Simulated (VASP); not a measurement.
Fe: single point with r2SCAN

Fe:

```
Fe
1.0
    -2.91000    2.91000    2.91000
     1.45500   -1.45500    1.45500
     1.45500    1.45500   -1.45500
Fe
2
Direct
  0.00000 0.00000 0.00000
  0.50000 0.00000 0.00000
```

```yaml
Program: VASP 6.6.1
Task: single point
Functional: r2SCAN
Potentials_or_basis: VASP PAW PBE potentials, release 64 (Fe)
Cutoff: 520 eV
k_mesh: 7 × 14 × 14
Occupations: fermi-dirac, width 0.1 eV
Spin: no spin polarisation
Dipole_correction: no
Further_INCAR_settings: ALGO = Normal; EDIFF = 1e-06; NBANDS = 15
```

```json
{"Pressure": "-35.7 GPa", "Band gap on the k mesh": "zero (bands 8 and 9 overlap by 1.49 eV)"}
```

Levels at points of the mesh, in eV from the Fermi level:
| k point | band 4 | band 5 | band 6 | band 7 | band 8 | band 9 | band 10 | band 11 | band 12 | band 13 |
| --- | --- | --- | --- | --- | --- | --- | --- | --- | --- | --- |
| (0.00, 0.00, 0.00) | -1.55 | -1.55 | -1.55 | -0.04 | 0.03 | 0.03 | 0.22 | 0.38 | 0.99 | 7.38 |
| (0.00, 0.50, 0.00) | -2.62 | -0.04 | -0.04 | 0.22 | 0.22 | 0.38 | 0.38 | 0.99 | 0.99 | 7.38 |
| (0.00, 0.50, 0.50) | -2.62 | -0.04 | 0.22 | 0.38 | 0.74 | 0.74 | 0.74 | 0.99 | 7.38 | 9.86 |

Run time: 110 s on 1 thread of Intel(R) Xeon(R) 6975P-C (Granite Rapids), on a shared host, peak memory 0.2 GiB.

Caveat: the cell stands under tension; the PAW data sets were made with another functional, which shifts forces and pressure a little; the run has no spin polarisation. Spin polarisation is off, so any magnetic state and its effect on volume and gap are missing.
